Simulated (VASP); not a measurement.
Runs of VASP 6.6.1 on LiF. The structure is that of space group Fm-3m (No. 225), or close to it. The cells are those of the table. 

```csv
cell,smearing,gap on the mesh (eV),pressure (GPa)
"a = 2.895 Å, angles 60.0°, 2 atoms",gaussian 0.01 eV,(c),(a)
"a = 2.847 Å, angles 60.0°, 2 atoms",gaussian 0.02 eV,9.09,1.5
"a = 2.876 Å, angles 60.0°, 2 atoms",gaussian 0.02 eV,8.82,-0.7
"a = 2.905 Å, angles 60.0°, 2 atoms",gaussian 0.02 eV,8.57,-2.5
"a = 2.818 Å, angles 60.0°, 2 atoms",gaussian 0.02 eV,9.37,4.0
"a = 2.933 Å, angles 60.0°, 2 atoms",gaussian 0.02 eV,8.34,-4.1
"a = 2.857 Å, angles 60.0°, 2 atoms",gaussian 0.01 eV,9.00,0.7
"a = 2.960 Å, angles 60.0°, 2 atoms",gaussian 0.02 eV,(b),-5.4
"a = 2.787 Å, angles 60.0°, 2 atoms",gaussian 0.02 eV,9.68,7.0
```

Alike in all rows: level PBE; potentials or basis VASP PAW PBE potentials, release 64 (Li_sv, F); no spin polarisation; k mesh 10 × 10 × 10; cutoff (eV) 750.

Question: Estimate the missing entries.

Answer: (a) -1.9; (b) 8.12; (c) 8.65.

Caveats: the cell stands under pressure (at least some runs); the cell stands under tension (at least some runs).

A k mesh can miss the band edges.

Run times: 8 timed runs behind this (PBE single point; inputs of 2 atoms) took 12 to 35 s of wall time each (median 22 s), on one MPI rank of various AMD EPYC and Intel Xeon processors. Launch command: `mpirun -np 1 vasp_std > vasp.out`. The hosts were shared with other jobs, which can slow a run.
